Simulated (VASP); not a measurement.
Write the native input for VASP 6.6.1 that does the following.

| Item | Value |
| --- | --- |
| Task | single point |
| Functional | HSE06 |
| Potentials or basis | VASP PAW PBE potentials, release 64 (Sn_d, H) |
| Cutoff | 400 eV |
| k mesh | 4 × 4 × 4 |
| Occupations | fermi-dirac, width 0.02 eV |
| Spin | no spin polarisation |
| Dipole correction | no |
| Grid for exact exchange (PRECFOCK) | Normal |
| Further INCAR settings | ALGO = Normal; EDIFF = 1e-06; NBANDS = 15 |
| Share of exact exchange | 0.25 |
| Screening parameter | 0.2079 1/Å |

Crystal: SnH2.

```
Sn H
1.0
     0.00000    2.65451    2.65451
     2.65451    0.00000    2.65451
     2.65451    2.65451    0.00000
Sn H
1 2
Direct
  0.00000 0.00000 0.00000
  0.25000 0.25000 0.25000
  0.75000 0.75000 0.75000
```

These files were run (other wordings do the same):

POSCAR

```
SnH2
1.0
    0.0000000000      2.6545080103      2.6545080103
    2.6545080103      0.0000000000      2.6545080103
    2.6545080103      2.6545080103      0.0000000000
Sn H
1 2
Direct
    0.0000000000      0.0000000000      0.0000000000
    0.2500000000      0.2500000000      0.2500000000
    0.7500000000      0.7500000000      0.7500000000
```

INCAR.step1

```
PREC = Accurate
ENCUT = 400
EDIFF = 1E-5
ISMEAR = -1
SIGMA = 0.02
LREAL = F
LASPH = T
NELM = 120
ALGO = Normal
ISIF = 2
LWAVE = T
NBANDS = 15
GGA = PE
GGA_COMPAT = F
```

INCAR.step2

```
PREC = Accurate
ENCUT = 400
EDIFF = 1E-6
ISMEAR = -1
SIGMA = 0.02
LREAL = F
LASPH = T
NELM = 120
ALGO = Normal
ISIF = 2
LWAVE = F
LCHARG = T
GGA = PE
LHFCALC = T
HFSCREEN = 0.2079
PRECFOCK = Normal
LELF = T
LVHAR = T
NBANDS = 15
ISTART = 1
GGA_COMPAT = F
```

KPOINTS

```
Automatic mesh
0
Gamma
  4 4 4
```

Potentials or basis: VASP PAW PBE potentials, release 64 (Sn_d, H).

Command:

```bash
$ cat potpaw_PBE.64/Sn_d/POTCAR potpaw_PBE.64/H/POTCAR > POTCAR
$ cp INCAR.step1 INCAR
$ mpirun -np 1 vasp_std > vasp.out
$ cp INCAR.step2 INCAR
$ mpirun -np 1 vasp_std > vasp.out
```

Results of the run:

The pressure is -1.9 GPa and the band gap on the k mesh is zero (bands 8 and 9 overlap by 6.14 eV).

Caveat: the k points lie up to 0.51 Å⁻¹ apart, too coarse for converged energies and pressures of a metal; the structure was generated, so it needn't be the stable form of SnH2; the PAW data sets were made with another functional, which shifts forces and pressure a little; spin-orbit coupling is left out, which moves the levels of the heavy elements.

Wall time 3.4 min on 1 thread of Intel Xeon 8481C, with other jobs on the host, peak memory 0.25 GiB.
